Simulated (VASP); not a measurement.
Runs of VASP 6.6.1 on Na. The structure is that of space group Im-3m (No. 229), or close to it. The cells are those of the table. 

```csv
task,cell,cutoff (eV),gap on the mesh (eV),pressure (GPa)
electric field gradients,"a = 3.680 Å, angles 109.7°, 1 atom",400,none,-0.5
electric field gradients,"a = 3.692 Å, angles 109.2, 109.2, 110.0°, 1 atom",400,none,(a)
single point,"a = 3.680 Å, angles 109.7, 109.7, 108.9°, 1 atom",500,none,-0.4
single point,"a = 3.655 Å, angles 109.2, 109.2, 110.0°, 1 atom",500,none,-0.3
```

Alike in all rows: level PBEsol; potentials or basis VASP PAW PBE potentials, release 64 (Na_pv); no spin polarisation; k mesh 11 × 11 × 11; smearing fermi-dirac 0.03 eV.

Estimate the missing entries.

(a) -0.7.

Caveats: the PAW data sets were made with another functional, which shifts forces and pressure a little.

A gap of «none» marks levels without a gap at the run's occupations.

Time and hardware: 4 timed runs behind this took 17 to 30 s of wall time each, on one MPI rank of Intel Xeon (Emerald Rapids) or Intel Xeon 8481C. Launch command: `mpirun -np 1 vasp_std > vasp.out`. The hosts were shared with other jobs.
